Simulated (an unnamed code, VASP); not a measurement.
**Two plane-wave programs on Si2MoN4**

```
N Si Mo
1.0
     2.90947    0.00000    0.00000
    -1.45474    2.51968    0.00000
     0.00000    0.00000   37.80000
N Si Mo
4 2 1
Direct
  0.33333 0.66667 0.18514
  0.66667 0.33333 0.24481
  0.66667 0.33333 0.31075
  0.33333 0.66667 0.37042
  0.66667 0.33333 0.19857
  0.66667 0.33333 0.35698
  0.00000 0.00000 0.27778
```

Alike in both runs: functional PBE; k mesh 18 × 18 × 1; occupations gaussian, width 0.03 eV; no spin polarisation.

The unnamed code relaxed the structure, and its values are those at the end. VASP's run is a single point on that final structure, the one shown.

```csv
,VASP,unnamed code
version,VASP 6.6.1,unnamed code
potentials or method,"VASP PAW PBE potentials, release 64 (N, Si, Mo_sv)","scalar-relativistic, plane waves, PAW"
plane-wave cutoff (eV),520,420
valence electrons in the cell,42,42
```

```csv
,VASP,unnamed code,unnamed code less VASP
gap on the k mesh at the Fermi level (eV),1.73,1.73,-0.003
least direct gap on the mesh (eV),2.05,2.05,-0.001
rms of the force components (eV/Å),0.012,0.000,-0.0125
```

With one functional, cell and mesh, what is left measures potentials, basis and numerics. The unnamed code's warnings: slab cell height set, structure snapped to symmetry, xc potential rough in thin density.

How long it took:

- unnamed code: 71 s of wall time on 4 threads of an Arm Neoverse V1, started by `dft run input.yaml --threads 4 --pin off --max-ram 10240MiB --backend cpu --events-out ev --progress --plain --runs-dir out`.

Each run was timed once on a host shared with other jobs, which can slow it. The unnamed code's time covers its whole relaxation, of 6 steps. The unnamed code was a development build.
